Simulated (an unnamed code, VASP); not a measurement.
**One calculation of Li2Se, two programs**

```
CELL_PARAMETERS angstrom
0.00000 2.94121 2.94121
2.94121 0.00000 2.94121
2.94121 2.94121 0.00000
ATOMIC_POSITIONS crystal
Se 0.00000 0.00000 0.00000
Li 0.75000 0.75000 0.75000
Li 0.25000 0.25000 0.25000
```

Alike in both runs: task single point; functional PBEsol; k mesh 8 × 8 × 8; occupations fermi-dirac, width 0.05 eV; no spin polarisation.

|  | VASP | unnamed code |
| --- | --- | --- |
| version | VASP 6.6.1 | unnamed code |
| potentials or method | VASP PAW PBE potentials, release 64 (Se, Li_sv) | unnamed-code PAW |
| plane-wave cutoff (eV) | 750 | 420 |
| valence electrons in the cell | 12 | 22 |

|  | VASP | unnamed code | unnamed code less VASP |
| --- | --- | --- | --- |
| gap on the k mesh at the Fermi level (eV) | 2.78 | 2.79 | +0.007 |
| least direct gap on the mesh (eV) | 3.50 | 3.50 | -0.003 |
| pressure (GPa) | 1.2 | 1.2 | -0.02 |

VASP's potentials were made for PBE, not for PBEsol. With one functional, cell and mesh, what is left measures potentials, basis and numerics. VASP's potentials hold 12 valence electrons a cell and the unnamed code's 22, so a difference there can come from the potentials and not from the codes.

Cost of the runs:

|  | VASP | unnamed code |
| --- | --- | --- |
| wall time | not given | 0.98 s |
| run on | 1 core | 1 thread |
| processor | Intel Xeon 6975P-C (Granite Rapids) | Intel Xeon at 2.3 GHz |
| launch command | `mpirun -np 1 vasp_std > vasp.out` | `dft run input.yaml --threads 1 --pin off --max-ram 3584MiB --backend cpu --events-out ev --progress --plain --runs-dir out` |

Each time is that of a single run on a shared host, so it is rough. A run may also have computed things that aren't shown. The unnamed code was a development build.
